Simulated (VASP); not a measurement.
# Pt (Fm-3m) in VASP: single point with PBE+D4

Aim: the single point of Pt with PBE+D4.

Program: VASP 6.6.1. These are calculated values, not measurements. Logs are shortened: lines on timing, memory, paths and dates and some standing lists are left out, and cuts for length are marked.

### Step 1. The cell of the first run

It takes space group Fm-3m (No. 225, cubic). Conventional cell: a = 3.933 Å, b = 3.933 Å, c = 3.933 Å, α = 90.00°, β = 90.00°, γ = 90.00°. Within 3.7 Å of Pt (site symmetry m-3m) lie 12 Pt at 2.78 Å.

### Step 2. Single point, PBE+D4

INCAR

```
ALGO     = Normal         # electronic algorithm
EDIFF    = 1E-6           # SCF threshold, eV
ENCUT    = 500            # plane-wave cutoff, eV
GGA      = PE             # functional
GGA_COMPAT= F            
ISIF     = 2              # what is computed and relaxed
ISMEAR   = 0              # smearing method
IVDW     = 13             # dispersion correction
LASPH    = T              # aspherical terms in the spheres
LCHARG   = T              # write CHGCAR
LELF     = T              # ELF
LREAL    = F              # projectors in reciprocal space
LVHAR    = T            
LWAVE    = F              # write WAVECAR
NBANDS   = 11             # bands
NELM     = 120            # most SCF steps
PREC     = Accurate       # precision mode
SIGMA    = 0.1            # smearing width, eV
```

KPOINTS

```
k-points
0
Gamma
  18 18 18
```

POSCAR

```
Pt
1.0
    0.0000000000      1.9667132367      1.9667132367
    1.9667132367      0.0000000000      1.9667132367
    1.9667132367      1.9667132367      0.0000000000
Pt
1
Direct
    0.0000000000      0.0000000000      0.0000000000
```

Potentials or basis: VASP PAW PBE potentials, release 64 (Pt).

Command:

```console
$ cat potpaw_PBE.64/Pt/POTCAR > POTCAR
$ mpirun -np 1 vasp_std > vasp.out
```

OUTCAR:

```text
EDIFF = 1E-6
   ENCUT = 500
   GGA = PE
   ISIF = 2
   ISMEAR = 0
   IVDW = 13
   LASPH = T
   LREAL = F
   NELM = 120
   PREC = Accurate

 ion  position               nearest neighbor table
   1  0.000  0.000  0.000-

  LATTYP: Found a face centered cubic cell.
 ALAT       =     3.9334264734

  Lattice vectors:

 A1 = (   0.0000000000,   1.9667132367,   1.9667132367)
 A2 = (   1.9667132367,   0.0000000000,   1.9667132367)
 A3 = (   1.9667132367,   1.9667132367,   0.0000000000)

Analysis of symmetry for initial positions (statically):
=====================================================================
 Subroutine PRICEL returns:
 Original cell was already a primitive cell.

 Routine SETGRP: Setting up the symmetry group for a
 face centered cubic supercell.

 Subroutine GETGRP returns: Found 48 space group operations
 (whereof 48 operations were pure point group operations)
 out of a pool of 48 trial point group operations.

The static configuration has the point symmetry O_h .

Analysis of symmetry for dynamics (positions and initial velocities):
=====================================================================
 Subroutine PRICEL returns:
 Original cell was already a primitive cell.

 Routine SETGRP: Setting up the symmetry group for a
 face centered cubic supercell.

 Subroutine GETGRP returns: Found 48 space group operations
 (whereof 48 operations were pure point group operations)
 out of a pool of 48 trial point group operations.

The dynamic configuration has the point symmetry O_h .

 Subroutine INISYM returns: Found 48 space group operations
 (whereof 48 operations are pure point group operations),
 and found     1 'primitive' translations

----------------------------------------------------------------------------------------

                                     Primitive cell

  volume of cell :      15.2143

  direct lattice vectors                    reciprocal lattice vectors
     0.000000000  1.966713237  1.966713237    -0.254231268  0.254231268  0.254231268
     1.966713237  0.000000000  1.966713237     0.254231268 -0.254231268  0.254231268
     1.966713237  1.966713237  0.000000000     0.254231268  0.254231268 -0.254231268

  length of vectors
     2.781352533  2.781352533  2.781352533     0.440341473  0.440341473  0.440341473

  position of ions in fractional coordinates (direct lattice)
     0.000000000  0.000000000  0.000000000

  ion indices of the primitive-cell ions
   primitive index   ion index
                 1           1

----------------------------------------------------------------------------------------

 KPOINTS: k-points

Automatic generation of k-mesh.
 Grid dimensions read from file:
 generate k-points for:   18   18   18

 Generating k-lattice:

  Cartesian coordinates                     Fractional coordinates (reciprocal lattice)
    -0.014123959  0.014123959  0.014123959     0.055555556  0.000000000  0.000000000
     0.014123959 -0.014123959  0.014123959     0.000000000  0.055555556  0.000000000
     0.014123959  0.014123959 -0.014123959     0.000000000  0.000000000  0.055555556

  Length of vectors
     0.024463415  0.024463415  0.024463415

  Shift w.r.t. Gamma in fractional coordinates (k-lattice)
     0.000000000  0.000000000  0.000000000

 Subroutine IBZKPT returns following result:
 ===========================================

 Found    195 irreducible k-points:

 Following reciprocal coordinates:
            Coordinates               Weight
  0.000000  0.000000  0.000000      1.000000
  0.055556  0.000000  0.000000      8.000000
  0.111111  0.000000  0.000000      8.000000
  0.166667  0.000000  0.000000      8.000000
  0.222222  0.000000  0.000000      8.000000
  0.277778  0.000000  0.000000      8.000000
[... 16 lines left out ...]
 -0.277778  0.055556  0.000000     24.000000
 -0.222222  0.055556  0.000000     24.000000
 [... further k-points ...]
   k-points           NKPTS =    195   k-points in BZ     NKDIM =    195   number of bands    NBANDS=     11
   number of dos      NEDOS =    301   number of ions     NIONS =      1
   total plane-waves  NPLWV =   8000
   dimension x,y,z NGX =    20 NGY =   20 NGZ =   20
   dimension x,y,z NGXF=    40 NGYF=   40 NGZF=   40
   ions per type =               1
   NGX,Y,Z   is equivalent  to a cutoff of  11.95, 11.95, 11.95 a.u.
   NGXF,Y,Z  is equivalent  to a cutoff of  23.91, 23.91, 23.91 a.u.
 SYSTEM =  unknown system
   PREC   = accura    normal or accurate (medium, high low for compatibility)
   ISTART =      0    job   : 0-new  1-cont  2-samecut
   ICHARG =      2    charge: 1-file 2-atom 10-const
   ISPIN  =      1    spin polarized calculation?
   LNONCOLLINEAR =      F non collinear calculations
   LSORBIT =      F    spin-orbit coupling
   LASPH  =      T    aspherical Exc in radial PAW
   ENCUT  =  500.0 eV  36.75 Ry    6.06 a.u.   5.07  5.07  5.07*2*pi/ulx,y,z
   NELM   =    120;   NELMIN=  2; NELMDL= -5     # of ELM steps
   EDIFF  = 0.1E-05   stopping-criterion for ELM
   LREAL  =      F    real-space projection
[... 7 lines left out ...]
   TEBEG  =    0.0;   TEEND  =   0.0 temperature during run
   PSTRESS=    0.0 pullay stress
   NELECT =      10.0000    total number of electrons
   NUPDOWN=      -1.0000    fix difference up-down
   EMIN   =  10.00;   EMAX   =-10.00  energy-range for DOS
   EFERMI =   0.00;   METHOD = LEGACY
   ISMEAR =     0;   SIGMA  =   0.10  broadening in eV -4-tet -1-fermi 0-gaus
   EFERMI_NEDOS =   21; number of points for ismear=-14 and -15
   IALGO  =     38    algorithm
   IMIX   =      4    mixing-type and parameters
     AMIX     =   0.40;   BMIX     =  1.00
     AMIX_MAG =   1.60;   BMIX_MAG =  1.00
  volume/ion in A,a.u.               =      15.21       102.67
  Fermi-wavevector in a.u.,A,eV,Ry     =   1.423390  2.689816 27.565920  2.026038
  Thomas-Fermi vector in A             =   2.543992
   LORBIT       =      0    0 simple, 1 ext, 2 COOP (PROOUT), +10 PAW based schemes
   GGA     = PE    functional components
   LHFCALC =     F    Hartree Fock is set to
   AEXX    =    0.0000 exact exchange contribution
   IVDW    =    13    specifies the selected vdW correction
   LEPSILON=     F    determine dielectric tensor
   LRPA    =     F    only Hartree local field effects (RPA)
 non-spin polarized calculation
 Gauss-broadening in eV      SIGMA  =   0.10
  energy-cutoff  :      500.00
  volume of cell :       15.21
 maximum number of plane-waves:       397
   NGX = 11   NGY = 11   NGZ = 11

 number of electron      10.0000001 magnetization

 Free energy of the ion-electron system (eV)
  ---------------------------------------------------
  ext. energy  EPLUGINS =         0.00000000
  ---------------------------------------------------
  free energy    TOTEN  =        -6.09126936 eV

  energy without entropy =       -6.08045747  energy(sigma->0) =       -6.08586342

 E-fermi :  11.0981     XC(G=0): -13.4382

 val. band max:       11.0971323505   @ k =   0.5000   0.5000   0.0000
 cond. band min:      11.0990435470   @ k =  -0.3333   0.3889   0.1111
 fundamental gap:      0.0019111965
 Fermi energy:        11.0981056560

 k-point     1 :       0.0000    0.0000    0.0000
  band No.  band energies     occupation
      1       0.9787      2.00000
      2       7.3611      2.00000
      3       7.3611      2.00000
      4       7.3611      2.00000
      5       9.4846      2.00000
      6       9.4846      2.00000
      7      25.7611      0.00000
      8      30.6774      0.00000
      9      30.6774      0.00000
     10      30.6774      0.00000
     11      35.9899      0.00000

 k-point     2 :       0.0556    0.0000    0.0000
  band No.  band energies     occupation
      1       1.1022      2.00000
      2       7.3059      2.00000
      3       7.4103      2.00000
      4       7.4103      2.00000
      5       9.4570      2.00000
      6       9.4570      2.00000
      7      25.9530      0.00000
      8      30.0096      0.00000
      9      30.8663      0.00000
     10      30.8663      0.00000
     11      36.7243      0.00000

 k-point     3 :       0.1111    0.0000    0.0000
  band No.  band energies     occupation
      1       1.4615      2.00000
      2       7.1641      2.00000
      3       7.5390      2.00000
      4       7.5390      2.00000
      5       9.3978      2.00000
      6       9.3978      2.00000
      7      26.4747      0.00000
      8      28.6082      0.00000
      9      31.4151      0.00000
     10      31.4151      0.00000
     11      37.5027      0.00000

 k-point     4 :       0.1667    0.0000    0.0000
  band No.  band energies     occupation
      1       2.0180      2.00000
      2       7.0056      2.00000
      3       7.6839      2.00000
      4       7.6839      2.00000
      5       9.3824      2.00000
      6       9.3824      2.00000
      7      26.9647      0.00000
      8      27.1736      0.00000
      9      32.2668      0.00000
     10      32.2668      0.00000
     11      35.9263      0.00000

 k-point     5 :       0.2222    0.0000    0.0000
  band No.  band energies     occupation
      1       2.6847      2.00000
      2       6.9505      2.00000
      3       7.7466      2.00000
      4       7.7466      2.00000
      5       9.5184      2.00000
      6       9.5184      2.00000
      7      25.2734      0.00000
      8      27.5278      0.00000
      9      33.2715      0.00000
     10      33.2715      0.00000
     11      34.6659      0.00000
[... 211 lines left out ...]
 k-point    21 :      -0.3889    0.0556    0.0000
  band No.  band energies     occupation
      1       3.9533      2.00000
      2       7.3282      2.00000
      3       7.4493      2.00000
      4       8.9825      2.00000
      5      10.6365      2.00000
      6      11.4066      0.00001
      7      18.7169      0.00000
      8      25.8648      0.00000
      9      29.9168      0.00000
     10      31.1962      0.00000
     11      37.4852      0.00000

 k-point    22 :      -0.3333    0.0556    0.0000
  band No.  band energies     occupation
      1       3.8632      2.00000
      2       7.4575      2.00000
      3       7.5687      2.00000
      4       7.9919      2.00000
      5      10.1667      2.00000
      6      10.9002      1.99488
      7      20.7081      0.00000
      8      26.4164      0.00000
      9      30.6525      0.00000
     10      32.6157      0.00000
     11      35.8122      0.00000

 k-point    23 :      -0.2778    0.0556    0.0000
  band No.  band energies     occupation
      1       3.5670      2.00000
      2       7.1980      2.00000
      3       7.6398      2.00000
      4       7.7122      2.00000
      5       9.6798      2.00000
      6      10.4014      2.00000
      7      22.7862      0.00000
      8      27.1192      0.00000
      9      31.5633      0.00000
     10      34.2259      0.00000
     11      34.4066      0.00000

 k-point    24 :      -0.2222    0.0556    0.0000
  band No.  band energies     occupation
      1       3.0099      2.00000
      2       6.8772      2.00000
      3       7.7477      2.00000
      4       7.8143      2.00000
      5       9.2953      2.00000
      6       9.9661      2.00000
      7      24.7387      0.00000
      8      27.6245      0.00000
      9      32.0749      0.00000
     10      33.5081      0.00000
     11      34.7452      0.00000

 [... further k-points ...]

------------------------ aborting loop because EDIFF is reached ----------------------------------------

  DFT-D4 for vdW energy calculation

  Edisp (eV):   -0.76622

  FORCE on cell =-STRESS in cart. coord.  units (eV):
  Direction    XX          YY          ZZ          XY          YZ          ZX
  --------------------------------------------------------------------------------------
  -------------------------------------------------------------------------------------
  Total      -0.04728    -0.04728    -0.04728    -0.00000     0.00000     0.00000
  in kB      -4.97905    -4.97905    -4.97905    -0.00000     0.00000     0.00000
  external pressure =       -4.98 kB  Pullay stress =        0.00 kB

 VOLUME and BASIS-vectors are now :
 -----------------------------------------------------------------------------
  energy-cutoff  :      500.00
  volume of cell :       15.21
      direct lattice vectors                 reciprocal lattice vectors
     0.000000000  1.966713237  1.966713237    -0.254231268  0.254231268  0.254231268
     1.966713237  0.000000000  1.966713237     0.254231268 -0.254231268  0.254231268
     1.966713237  1.966713237  0.000000000     0.254231268  0.254231268 -0.254231268

 POSITION                                       TOTAL-FORCE (eV/Angst)
 -----------------------------------------------------------------------------------
      0.00000      0.00000      0.00000         0.000000     -0.000000      0.000000
 -----------------------------------------------------------------------------------
    total drift:                                0.000000      0.000000      0.000000

  FREE ENERGIE OF THE ION-ELECTRON SYSTEM (eV)
  ---------------------------------------------------
  free  energy   TOTEN  =        -6.8574876847 eV

  energy  without entropy=       -6.8466757928  energy(sigma->0) =       -6.85208174
```

Wall time 48 s (1 thread of Intel Xeon 8481C, shared host); peak memory 0.15 GiB.

Results:

* Free energy: -6.8575 eV
* Pressure: -0.5 GPa
* Band gap on the k mesh: zero (bands 5 and 6 overlap by 2.20 eV)
* Dispersion energy per atom: -0.766 eV

Caveat: spin-orbit coupling is left out, which moves the levels of the heavy elements.
